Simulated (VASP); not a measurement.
# B3W (P4mm) in VASP: single point with PBE

Aim: the single point of B3W with PBE.

Program: VASP 6.6.1. These are calculated values, not measurements. Logs are shortened: lines on timing, memory, paths and dates and some standing lists are left out, and cuts for length are marked.

## Step 1: The cell of the first run

The structure is tetragonal, space group P4mm (No. 99). Conventional cell: a = 2.919 Å, b = 2.919 Å, c = 3.934 Å, α = 90.00°, β = 90.00°, γ = 90.00°. B (site symmetry 4mm) has 4 B at 1.82 Å and 4 W at 2.32 Å within 2.4 Å. Within 2.4 Å of B (site symmetry 2mm) lie 6 B at 1.82 to 2.06 Å and 2 W at 2.31 Å. W (site symmetry 4mm) has 12 B at 2.31 to 2.59 Å and 4 W at 2.92 Å within 3.1 Å.

## Step 2: Single point, PBE

File INCAR:

```
ALGO = Normal ; EDIFF = 1E-6
ENCUT = 500 ; GGA = PE
GGA_COMPAT = False ; ISIF = 2
ISMEAR = 0 ; LASPH = True
LCHARG = False ; LREAL = False
LWAVE = False ; NBANDS = 20
NELM = 120 ; PREC = Accurate
SIGMA = 0.1
```

File KPOINTS:

```
k-points
0
Gamma
  6 6 4
```

File POSCAR:

```
B3W
1.0
    2.9186643969      0.0000000000      0.0000000000
    0.0000000000      2.9186643969      0.0000000000
    0.0000000000      0.0000000000      3.9341317289
B W
3 1
Direct
    0.5000000000      0.5000000000      0.1781138765
    0.0000000000      0.5000000000      0.4552271363
    0.5000000000      0.0000000000      0.4552271363
    0.0000000000      0.0000000000      0.9114362271
```

Potentials or basis: VASP PAW PBE potentials, release 64 (B, W_sv).

Command:

```sh
cat potpaw_PBE.64/B/POTCAR potpaw_PBE.64/W_sv/POTCAR > POTCAR
mpirun -np 1 vasp_std > vasp.out
```

OUTCAR:

```text
EDIFF = 1E-6
   ENCUT = 500
   GGA = PE
   ISIF = 2
   ISMEAR = 0
   LASPH = True
   LREAL = False
   NELM = 120
   PREC = Accurate

 ion  position               nearest neighbor table
   1  0.500  0.500  0.178-   2 1.82   3 1.82   3 1.82   2 1.82   4 2.32   4 2.32   4 2.32   4 2.32

   2  0.000  0.500  0.455-   1 1.82   1 1.82   3 2.06   3 2.06   3 2.06   3 2.06   4 2.31   4 2.31
                             4 2.59   4 2.59
   3  0.500  0.000  0.455-   1 1.82   1 1.82   2 2.06   2 2.06   2 2.06   2 2.06   4 2.31   4 2.31
                             4 2.59   4 2.59
   4  0.000  0.000  0.911-   2 2.31   3 2.31   2 2.31   3 2.31   1 2.32   1 2.32   1 2.32   1 2.32
                             3 2.59   2 2.59   3 2.59   2 2.59

  LATTYP: Found a simple tetragonal cell.
 ALAT       =     2.9186643969
 C/A-ratio  =     1.3479219238

  Lattice vectors:

 A1 = (   2.9186643969,   0.0000000000,   0.0000000000)
 A2 = (   0.0000000000,   2.9186643969,   0.0000000000)
 A3 = (   0.0000000000,   0.0000000000,   3.9341317289)

Analysis of symmetry for initial positions (statically):
=====================================================================
 Subroutine PRICEL returns:
 Original cell was already a primitive cell.

 Routine SETGRP: Setting up the symmetry group for a
 simple tetragonal supercell.

 Subroutine GETGRP returns: Found  8 space group operations
 (whereof  8 operations were pure point group operations)
 out of a pool of 16 trial point group operations.

The static configuration has the point symmetry C_4v.

Analysis of symmetry for dynamics (positions and initial velocities):
=====================================================================
 Subroutine PRICEL returns:
 Original cell was already a primitive cell.

 Routine SETGRP: Setting up the symmetry group for a
 simple tetragonal supercell.

 Subroutine GETGRP returns: Found  8 space group operations
 (whereof  8 operations were pure point group operations)
 out of a pool of 16 trial point group operations.

The dynamic configuration has the point symmetry C_4v.

 Subroutine INISYM returns: Found  8 space group operations
 (whereof  8 operations are pure point group operations),
 and found     1 'primitive' translations

----------------------------------------------------------------------------------------

                                     Primitive cell

  volume of cell :      33.5133

  direct lattice vectors                    reciprocal lattice vectors
[... 86 lines left out ...]
   LNONCOLLINEAR =      F non collinear calculations
   LSORBIT =      F    spin-orbit coupling
   LASPH  =      T    aspherical Exc in radial PAW
   ENCUT  =  500.0 eV  36.75 Ry    6.06 a.u.   5.32  5.32  7.17*2*pi/ulx,y,z
   NELM   =    120;   NELMIN=  2; NELMDL= -5     # of ELM steps
   EDIFF  = 0.1E-05   stopping-criterion for ELM
   LREAL  =      F    real-space projection
   EDIFFG = 0.1E-04   stopping-criterion for IOM
   NSW    =      0    number of steps for IOM
   IBRION =     -1    ionic relax: 0-MD 1-quasi-New 2-CG
   NFREE  =      0    steps in history (QN), initial steepest desc. (CG)
   ISIF   =      2    stress and relaxation
   ISYM   =      2    0-nonsym 1-usesym 2-fastsym
   POTIM  = 0.5000    time-step for ionic-motion
   TEBEG  =    0.0;   TEEND  =   0.0 temperature during run
   PSTRESS=    0.0 pullay stress
   NELECT =      23.0000    total number of electrons
   NUPDOWN=      -1.0000    fix difference up-down
   EMIN   =  10.00;   EMAX   =-10.00  energy-range for DOS
   EFERMI =   0.00;   METHOD = LEGACY
   ISMEAR =     0;   SIGMA  =   0.10  broadening in eV -4-tet -1-fermi 0-gaus
   EFERMI_NEDOS =   21; number of points for ismear=-14 and -15
   IALGO  =     38    algorithm
   IMIX   =      4    mixing-type and parameters
     AMIX     =   0.40;   BMIX     =  1.00
     AMIX_MAG =   1.60;   BMIX_MAG =  1.00
  volume/ion in A,a.u.               =       8.38        56.54
  Fermi-wavevector in a.u.,A,eV,Ry     =   1.444037  2.728835 28.371458  2.085243
  Thomas-Fermi vector in A             =   2.562377
   LORBIT       =      0    0 simple, 1 ext, 2 COOP (PROOUT), +10 PAW based schemes
   GGA     = PE    functional components
   LHFCALC =     F    Hartree Fock is set to
   AEXX    =    0.0000 exact exchange contribution
   IVDW    =     0    specifies the selected vdW correction
   LEPSILON=     F    determine dielectric tensor
   LRPA    =     F    only Hartree local field effects (RPA)
 non-spin polarized calculation
 Gauss-broadening in eV      SIGMA  =   0.10
  energy-cutoff  :      500.00
  volume of cell :       33.51
 maximum number of plane-waves:       872
 NGX is ok and might be reduce to    24

 number of electron      23.0000001 magnetization

 Free energy of the ion-electron system (eV)
  ---------------------------------------------------
  ext. energy  EPLUGINS =         0.00000000
  ---------------------------------------------------
  free energy    TOTEN  =       -32.78862443 eV

  energy without entropy =      -32.77988297  energy(sigma->0) =      -32.78425370

 E-fermi :  10.5718     XC(G=0): -13.2343

 val. band max:       10.5463594943   @ k =   0.5000   0.1667   0.2500
 cond. band min:      10.5884266005   @ k =   0.5000   0.1667   0.0000
 fundamental gap:      0.0420671062
 Fermi energy:        10.5717867161

 k-point     1 :       0.0000    0.0000    0.0000
  band No.  band energies     occupation
      1     -63.6610      2.00000
      2     -28.0209      2.00000
      3     -27.7201      2.00000
      4     -27.7201      2.00000
      5      -5.3214      2.00000
      6       3.2109      2.00000
[... 541 lines left out ...]
     19      20.6892      0.00000
     20      22.0087      0.00000

 [... further k-points ...]
[... 5 lines left out ...]
  --------------------------------------------------------------------------------------
  -------------------------------------------------------------------------------------
  Total       -0.0883244     -0.0883244      0.8380538      0.0000000      0.0000000     -0.0000000
  in kB       -4.2225451     -4.2225451     40.0650094      0.0000000      0.0000000     -0.0000000
  external PRESSURE =      10.5399731 kB  Pullay stress =       0.0000000 kB

 VOLUME and BASIS-vectors are now :
 -----------------------------------------------------------------------------
  energy-cutoff  :      500.00
  volume of cell :       33.51
      direct lattice vectors                 reciprocal lattice vectors
     2.918664397  0.000000000  0.000000000     0.342622468  0.000000000  0.000000000
     0.000000000  2.918664397  0.000000000     0.000000000  0.342622468  0.000000000
     0.000000000  0.000000000  3.934131729     0.000000000  0.000000000  0.254185693

 POSITION                                       TOTAL-FORCE (eV/Angst)
 -----------------------------------------------------------------------------------
      1.45933      1.45933      0.70072         0.000000      0.000000      0.144695
      0.00000      1.45933      1.79092         0.000000     -0.000000     -0.019269
      1.45933      0.00000      1.79092         0.000000     -0.000000     -0.019269
      0.00000      0.00000      3.58571         0.000000     -0.000000     -0.106158
 -----------------------------------------------------------------------------------
    total drift:                               -0.000000      0.000000     -0.000974

  FREE ENERGIE OF THE ION-ELECTRON SYSTEM (eV)
  ---------------------------------------------------
  free  energy   TOTEN  =       -32.7886244292 eV

  energy  without entropy=      -32.7798829705  energy(sigma->0) =      -32.78425370
```

OSZICAR:

```text
N       E                     dE             d eps       ncg     rms          rms(c)
DAV:   1     0.141212046636E+03    0.14121E+03   -0.11073E+04  1200   0.113E+03
DAV:   2    -0.299186321680E+02   -0.17113E+03   -0.16581E+03  1276   0.336E+02
DAV:   3    -0.358257071147E+02   -0.59071E+01   -0.58252E+01  1616   0.577E+01
DAV:   4    -0.358720133901E+02   -0.46306E-01   -0.45897E-01  1412   0.477E+00
DAV:   5    -0.358723240368E+02   -0.31065E-03   -0.31060E-03  1432   0.430E-01    0.307E+01
DAV:   6    -0.329659491082E+02    0.29064E+01   -0.14017E+01  1400   0.238E+01    0.779E+00
DAV:   7    -0.328215213359E+02    0.14443E+00   -0.11956E+00  1332   0.669E+00    0.626E+00
DAV:   8    -0.327901617409E+02    0.31360E-01   -0.95895E-02  1348   0.199E+00    0.806E-01
DAV:   9    -0.327887370832E+02    0.14247E-02   -0.60526E-03  1356   0.633E-01    0.950E-02
DAV:  10    -0.327886166904E+02    0.12039E-03   -0.70583E-04  1404   0.176E-01    0.440E-02
DAV:  11    -0.327886246769E+02   -0.79865E-05   -0.46527E-05  1344   0.517E-02    0.299E-02
DAV:  12    -0.327886244292E+02    0.24766E-06   -0.29149E-06  1364   0.184E-02
   1 F= -.32788624E+02 E0= -.32784254E+02  d E =-.874146E-02
```

stdout:

```text
POSCAR found type information on POSCAR B W
 POSCAR found :  2 types and       4 ions
 scaLAPACK will be used
 LDA part: xc-table for (Slater+PW92), standard interpolation
 POSCAR, INCAR and KPOINTS ok, starting setup
 FFT: planning ... GRIDC
 FFT: planning ... GRID_SOFT
 FFT: planning ... GRID
 WAVECAR not read
 entering main loop
```

Wall time 12 s (1 thread of Intel Xeon 8481C, shared host); peak memory 0.15 GiB.

What came out:

- Free energy: -32.7886 eV
- Pressure: 1.1 GPa
- Largest force: 0.145 eV/Å
- Band gap on the k mesh: zero (an odd number of electrons rules out a gap without spin polarisation)

Forces in eV/Å, atoms in the order of the input:
```
B    0.000  0.000  0.145
B    0.000  0.000 -0.019
B    0.000  0.000 -0.019
W    0.000  0.000 -0.106
```

Caveat: the k points lie up to 0.40 Å⁻¹ apart, too coarse for converged energies and pressures of a metal; spin-orbit coupling is left out, which moves the levels of the heavy elements; an odd number of electrons without spin polarisation forces a metal; a magnetic or distorted state may lie lower.

The gap in the log of VASP goes by the Fermi energy; the results here count the filled bands.